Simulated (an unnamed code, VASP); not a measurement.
# FeBr4 in VASP and in the unnamed code

```
Fe Br
1.0
     0.00000    5.22776    5.22776
     5.22776    0.00000    5.22776
     5.22776    5.22776    0.00000
Fe Br
1 4
Direct
  0.25000 0.25000 0.25000
  0.12413 0.62760 0.12413
  0.12413 0.12413 0.12413
  0.62760 0.12413 0.12413
  0.12413 0.12413 0.62760
```

Alike in both runs: functional PBE; k mesh 6 × 6 × 6; occupations gaussian, width 0.1 eV; collinear spin.

The unnamed code relaxed the structure, and its values are those at the end. VASP's run is a single point on that final structure, the one shown.

|  | VASP | unnamed code |
| --- | --- | --- |
| version | VASP 6.6.1 | unnamed code |
| potentials or method | VASP PAW PBE potentials, release 64 (Fe, Br) | scalar-relativistic, plane waves, PAW |
| plane-wave cutoff (eV) | 520 | 420 |
| valence electrons in the cell | 36 | 44 |

```tsv
	VASP	unnamed code	unnamed code less VASP
gap on the k mesh at the Fermi level (eV)	none	none	-
pressure (GPa)	0.1	0.1	0.00
rms of the force components (eV/Å)	0.003	0.000	-0.0031
net moment per atom (μB)	0.80	0.80	0.000
size of the moment on the site where the two differ most (μB)	3.11	3.05	-0.064
```

Site moments also hang on the region over which each program counts them. A gap of «none» marks a metal or a gap that the smearing closes. VASP's potentials hold 36 valence electrons a cell and the unnamed code's 44, so a difference there can come from the potentials and not from the codes. The unnamed code's warnings: stress scf threshold loose, xc potential rough in thin density.

Run times:

- unnamed code: 89 s of wall time on 1 thread of an Arm Neoverse V2, started by `dft run input.yaml --threads 1 --pin off --max-ram 2560MiB --backend cpu --events-out ev --progress --plain --runs-dir out`.

Each time is that of a single run on a host shared with other jobs, which can slow it. The unnamed code's time covers its whole relaxation, of 3 steps. The unnamed code was a development build.
